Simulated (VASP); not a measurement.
# TiO2 in VASP: single point with PBE

Aim: the single point of TiO2 with PBE.

Everything below comes from runs of VASP 6.6.1. Logs are shortened: lines on timing, memory, paths and dates and some standing lists are left out, and cuts for length are marked.

## (1) The cell of the first run

The cell holds a slab with vacuum, 18 atoms: a = 4.600 Å, b = 4.600 Å, c = 21.350 Å, α = 90.00°, β = 90.00°, γ = 90.00°.

## (2) Single point, PBE

INCAR

```
SYSTEM = TiO2
PREC = Accurate
ENCUT = 520
EDIFF = 1E-6
ISMEAR = 0
SIGMA = 0.03
LREAL = .FALSE.
LASPH = .TRUE.
NELM = 120
ALGO = Normal
ISIF = 2
LWAVE = .FALSE.
LCHARG = .FALSE.
LDIPOL = .TRUE.
IDIPOL = 3
DIPOL = 0.5 0.5 0.500
GGA = PE
NBANDS = 87
GGA_COMPAT = .FALSE.
NELMDL = -8
```

KPOINTS

```
Automatic mesh
0
G
  4 4 1
  0 0 0
```

POSCAR

```
TiO2
1.0
    4.6000000000      0.0000000000      0.0000000000
    0.0000000000      4.6000000000      0.0000000000
    0.0000000000      0.0000000000     21.3500000000
Ti O
6 12
Direct
    0.0000000000      0.0000000000      0.3402175965
    0.5000000000      0.5000000000      0.3732659984
    0.0000000000      0.0000000000      0.4795098471
    0.5000000000      0.5000000000      0.5204898804
    0.0000000000      0.0000000000      0.6267342204
    0.5000000000      0.5000000000      0.6597825333
    0.7161606705      0.7161606705      0.3185701206
    0.2838393295      0.2838393295      0.3185701206
    0.7944008739      0.2055991261      0.3951765312
    0.2055991261      0.7944008739      0.3951765312
    0.7021343635      0.7021343635      0.4621564370
    0.2978656365      0.2978656365      0.4621564370
    0.7978664212      0.2021335788      0.5378432152
    0.2021335788      0.7978664212      0.5378432152
    0.7055998006      0.7055998006      0.6048235352
    0.2944001994      0.2944001994      0.6048235352
    0.7838398090      0.2161601910      0.6814301228
    0.2161601910      0.7838398090      0.6814301228
```

Potentials or basis: VASP PAW PBE potentials, release 64 (Ti_sv, O).

Command:

```sh
$ cat potpaw_PBE.64/Ti_sv/POTCAR potpaw_PBE.64/O/POTCAR > POTCAR
$ mpirun -np 1 vasp_std > vasp.out
```

OUTCAR:

```text
SYSTEM = TiO2
   PREC = Accurate
   ENCUT = 520
   EDIFF = 1E-6
   ISMEAR = 0
   LREAL = .FALSE.
   LASPH = .TRUE.
   NELM = 120
   ISIF = 2
   GGA = PE
   NELMDL = -8

 ion  position               nearest neighbor table
   1  0.000  0.000  0.340-   9 1.78  10 1.78   7 1.90   8 1.90
   2  0.500  0.500  0.373-   7 1.83   8 1.83   9 1.97  10 1.97  11 2.31  12 2.31
   3  0.000  0.000  0.480-  13 1.81  14 1.81  11 1.97  12 1.97   9 2.24  10 2.24
   4  0.500  0.500  0.520-  11 1.81  12 1.81  13 1.97  14 1.97  15 2.24  16 2.24
   5  0.000  0.000  0.627-  17 1.83  18 1.83  15 1.97  16 1.97  13 2.31  14 2.31
   6  0.500  0.500  0.660-  15 1.78  16 1.78  17 1.90  18 1.90
   7  0.716  0.716  0.319-   2 1.83   1 1.90
   8  0.284  0.284  0.319-   2 1.83   1 1.90
   9  0.794  0.206  0.395-   1 1.78   2 1.97   3 2.24
  10  0.206  0.794  0.395-   1 1.78   2 1.97   3 2.24
  11  0.702  0.702  0.462-   4 1.81   3 1.97   2 2.31
  12  0.298  0.298  0.462-   4 1.81   3 1.97   2 2.31
  13  0.798  0.202  0.538-   3 1.81   4 1.97   5 2.31
  14  0.202  0.798  0.538-   3 1.81   4 1.97   5 2.31
  15  0.706  0.706  0.605-   6 1.78   5 1.97   4 2.24
  16  0.294  0.294  0.605-   6 1.78   5 1.97   4 2.24
  17  0.784  0.216  0.681-   5 1.83   6 1.90
  18  0.216  0.784  0.681-   5 1.83   6 1.90

  LATTYP: Found a simple tetragonal cell.
 ALAT       =     4.6000000000
 C/A-ratio  =     4.6413043478

  Lattice vectors:

 A1 = (   4.6000000000,   0.0000000000,   0.0000000000)
 A2 = (   0.0000000000,   4.6000000000,   0.0000000000)
 A3 = (   0.0000000000,   0.0000000000,  21.3500000000)

Analysis of symmetry for initial positions (statically):
=====================================================================
 Subroutine PRICEL returns:
 Original cell was already a primitive cell.

 Routine SETGRP: Setting up the symmetry group for a
 simple tetragonal supercell.

 Subroutine GETGRP returns: Found  8 space group operations
 (whereof  4 operations were pure point group operations)
 out of a pool of 16 trial point group operations.

The static configuration has the point symmetry C_2v.
 The point group associated with its full space group is D_2d.

Analysis of symmetry for dynamics (positions and initial velocities):
=====================================================================
 Subroutine PRICEL returns:
 Original cell was already a primitive cell.

 Routine SETGRP: Setting up the symmetry group for a
 simple tetragonal supercell.

[... 131 lines left out ...]
   EMIN   =  10.00;   EMAX   =-10.00  energy-range for DOS
   EFERMI =   0.00;   METHOD = LEGACY
   ISMEAR =     0;   SIGMA  =   0.03  broadening in eV -4-tet -1-fermi 0-gaus
   EFERMI_NEDOS =   21; number of points for ismear=-14 and -15
   IALGO  =     38    algorithm
   IMIX   =      4    mixing-type and parameters
     AMIX     =   0.40;   BMIX     =  1.00
     AMIX_MAG =   1.60;   BMIX_MAG =  1.00
  volume/ion in A,a.u.               =      25.10       169.37
  Fermi-wavevector in a.u.,A,eV,Ry     =   1.118299  2.113278 17.015336  1.250592
  Thomas-Fermi vector in A             =   2.254929
   LORBIT       =      0    0 simple, 1 ext, 2 COOP (PROOUT), +10 PAW based schemes
   GGA     = PE    functional components
   LHFCALC =     F    Hartree Fock is set to
   AEXX    =    0.0000 exact exchange contribution
   IVDW    =     0    specifies the selected vdW correction
   LEPSILON=     F    determine dielectric tensor
   LRPA    =     F    only Hartree local field effects (RPA)
 non-spin polarized calculation
 Gauss-broadening in eV      SIGMA  =   0.03
  energy-cutoff  :      520.00
  volume of cell :      451.77
 maximum number of plane-waves:     12207
 NGX is ok and might be reduce to    36
   NGX = 17   NGY = 17   NGZ = 79

 dipolmoment           0.000000      0.000000     -0.000000 electrons x Angstroem

 number of electron     144.0000006 magnetization

 dipolmoment           0.000000      0.000000      0.000155 electrons x Angstroem

 Free energy of the ion-electron system (eV)
  ---------------------------------------------------
  ext. energy  EPLUGINS =         0.00000000
  ---------------------------------------------------
  free energy    TOTEN  =      -158.37864140 eV

  energy without entropy =     -158.37864140  energy(sigma->0) =     -158.37864140

 E-fermi :  -1.6053     XC(G=0):  -5.4460

 val. band max:       -1.8079425619   @ k =   0.0000   0.0000   0.0000
 cond. band min:       0.7315464810   @ k =   0.0000   0.0000   0.0000
 fundamental gap:      2.5394890429
 Fermi energy:        -1.6052828539

 k-point     1 :       0.0000    0.0000    0.0000
  band No.  band energies     occupation
      1     -58.3421      2.00000
      2     -58.3408      2.00000
      3     -58.2031      2.00000
      4     -58.1936      2.00000
      5     -58.1829      2.00000
      6     -58.1736      2.00000
[... 511 lines left out ...]
     83       1.6779      0.00000
     84       1.6785      0.00000
 [bands above 84 left out]

------------------------ aborting loop because EDIFF is reached ----------------------------------------

 vacuum level on the upper side and lower side of the slab       (xc-potential included)        -0.111        -0.112

  FORCE on cell =-STRESS in cart. coord.  units (eV):
  Direction    XX          YY          ZZ          XY          YZ          ZX
  --------------------------------------------------------------------------------------
  -------------------------------------------------------------------------------------
  Total        1.0508112      1.0508112      0.8805597      0.0000000      0.0000000      0.0000000
  in kB        3.7266767      3.7266767      3.1228838      0.0000000      0.0000000      0.0000000
  external PRESSURE =       3.5254124 kB  Pullay stress =       0.0000000 kB

 VOLUME and BASIS-vectors are now :
 -----------------------------------------------------------------------------
  energy-cutoff  :      520.00
  volume of cell :      451.77
      direct lattice vectors                 reciprocal lattice vectors
     4.600000000  0.000000000  0.000000000     0.217391304  0.000000000  0.000000000
     0.000000000  4.600000000  0.000000000     0.000000000  0.217391304  0.000000000
     0.000000000  0.000000000 21.350000000     0.000000000  0.000000000  0.046838407

 POSITION                                       TOTAL-FORCE (eV/Angst)
 -----------------------------------------------------------------------------------
      0.00000      0.00000      7.26365        -0.000000      0.000000     -0.067611
      2.30000      2.30000      7.96923        -0.000000      0.000000      0.127245
      0.00000      0.00000     10.23754        -0.000000      0.000000     -0.033048
      2.30000      2.30000     11.11246        -0.000000      0.000000      0.033048
      0.00000      0.00000     13.38078        -0.000000      0.000000     -0.127245
      2.30000      2.30000     14.08636        -0.000000      0.000000      0.067611
[... 10 lines left out ...]
      3.60566      0.99434     14.54853        -0.026386      0.026386      0.086413
      0.99434      3.60566     14.54853         0.026386     -0.026386      0.086413
 -----------------------------------------------------------------------------------
    total drift:                               -0.000000     -0.000000      0.051510

  FREE ENERGIE OF THE ION-ELECTRON SYSTEM (eV)
  ---------------------------------------------------
  free  energy   TOTEN  =      -158.3786413993 eV

  energy  without entropy=     -158.3786413993  energy(sigma->0) =     -158.37864140

 vacuum level on the upper side and lower side of the slab         4.529         4.528
```

Run time: 17 min. Hardware: 1 thread of Oxide Virtual Turin-like, shared host; peak memory 0.51 GiB.

What came out:

- Free energy: -158.3786 eV
- Largest force: 0.127 eV/Å
- Band gap on the k mesh: 2.54 eV

Forces in eV/Å, atoms in the order of the input:
```
Ti   0.000  0.000 -0.068
Ti   0.000  0.000  0.127
Ti   0.000  0.000 -0.033
Ti   0.000  0.000  0.033
Ti   0.000  0.000 -0.127
Ti   0.000  0.000  0.068
O    0.026  0.026 -0.086
O   -0.026 -0.026 -0.086
O    0.023 -0.023  0.015
O   -0.023  0.023  0.015
O    0.015  0.015 -0.055
O   -0.015 -0.015 -0.055
O   -0.015  0.015  0.055
O    0.015 -0.015  0.055
O   -0.023 -0.023 -0.015
O    0.023  0.023 -0.015
O   -0.026  0.026  0.086
O    0.026 -0.026  0.086
```

Levels at points of the mesh, in eV from the valence-band top:
```csv
k point,band 69,band 70,band 71,band 72,band 73,band 74,band 75,band 76
"(0.00, 0.00, 0.00)",-0.66,-0.52,-0.52,0.00,2.54,2.62,2.62,2.62
"(0.50, 0.00, 0.00)",-0.78,-0.78,-0.59,-0.59,2.86,2.86,2.99,2.99
"(0.50, 0.50, 0.00)",-0.69,-0.69,-0.53,-0.52,2.58,2.58,3.04,3.04
```
